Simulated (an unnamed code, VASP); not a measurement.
**BaTe: VASP beside the unnamed code**

The input POSCAR:

```
BaTe
1.0
    0.0000000000      3.4100000000      3.4100000000
    3.4100000000      0.0000000000      3.4100000000
    3.4100000000      3.4100000000      0.0000000000
Ba Te
1 1
Direct
    0.0000000000      0.0000000000      0.0000000000
    0.5000000000      0.5000000000      0.5000000000
```

INCAR.step1

```
ALGO = Normal
EDIFF = 1E-5
ENCUT = 520
GGA = PE
ISIF = 2
ISMEAR = -1
LASPH = T
LCHARG = F
LREAL = F
LWAVE = T
NBANDS = 15
NELM = 60
PREC = Accurate
SIGMA = 0.05
```

File INCAR.step2:

```
AEXX = 0.15
ALGO = Normal
EDIFF = 1E-6
ENCUT = 520
GGA = PE
HFSCREEN = 0.2
ISIF = 2
ISMEAR = -1
ISTART = 1
LASPH = T
LCHARG = F
LHFCALC = T
LREAL = F
LWAVE = F
NBANDS = 15
NELM = 60
PREC = Accurate
PRECFOCK = Normal
SIGMA = 0.05
```

The input KPOINTS:

```
k-points
0
Gamma
  4 4 4
```

input.yaml

```yaml
crystal:
  lattice:
    - [0.0, 3.41, 3.41]
    - [3.41, 0.0, 3.41]
    - [3.41, 3.41, 0.0]
  atoms:
    - { symbol: Ba, position: [0.0, 0.0, 0.0] }
    - { symbol: Te, position: [0.5, 0.5, 0.5] }
hamiltonian:
  xc: { exchange: pbe, correlation: pbe, exx: { coeff: 0.15, omega: 0.2 } }
  pseudopotentials: { kind: paw }
kpoints:
  mp_grid: { grid: [4, 4, 4] }
scf:
  occupations: { method: fermi_dirac, width: 0.05 }
output:
  forces: true
  stress: true
  eigenvalues: true
  write_density: true
  write_potential: true
  elf: true
  volumetric_format: npy
```

Alike in both runs: task single point; functional PBE-based screened hybrid with a share of 0.15 of exact exchange and HFSCREEN = 0.2; k mesh 4 × 4 × 4; occupations fermi-dirac, width 0.05 eV; no spin polarisation.

|  | VASP | unnamed code |
| --- | --- | --- |
| version | VASP 6.6.1 | unnamed code |
| potentials or method | VASP PAW PBE potentials, release 64 (Ba_sv, Te) | unnamed-code PAW |
| plane-wave cutoff (eV) | 520 | 420 |
| valence electrons in the cell | 16 | 26 |

The unnamed code gave:

* gap on the k mesh at the Fermi level (eV): 1.83
* least direct gap on the mesh (eV): 2.21
* pressure (GPa): 3.8

**Question.** Which values does VASP return?

**Answer.** gap on the k mesh at the Fermi level (eV): 1.75; least direct gap on the mesh (eV): 2.16; pressure (GPa): 4.1.

VASP's potentials were made for PBE, not for PBE-based screened hybrid. With one functional, cell and mesh, what is left measures potentials, basis and numerics. VASP's potentials hold 16 valence electrons a cell and the unnamed code's 26, so a difference there can come from the potentials and not from the codes.

Spin-orbit coupling is off throughout.

How long it took:

- unnamed code: 20 s of wall time on 2 threads of an Intel Xeon 6975P-C (Granite Rapids), started by `dft run input.yaml --threads 2 --pin off --max-ram 5632MiB --backend cpu --events-out ev --progress --plain --runs-dir out`.

Each run was timed once on a shared host, so it is rough. A run may also have computed things that aren't shown. The unnamed code was a development build. These times show the scale of the cost.
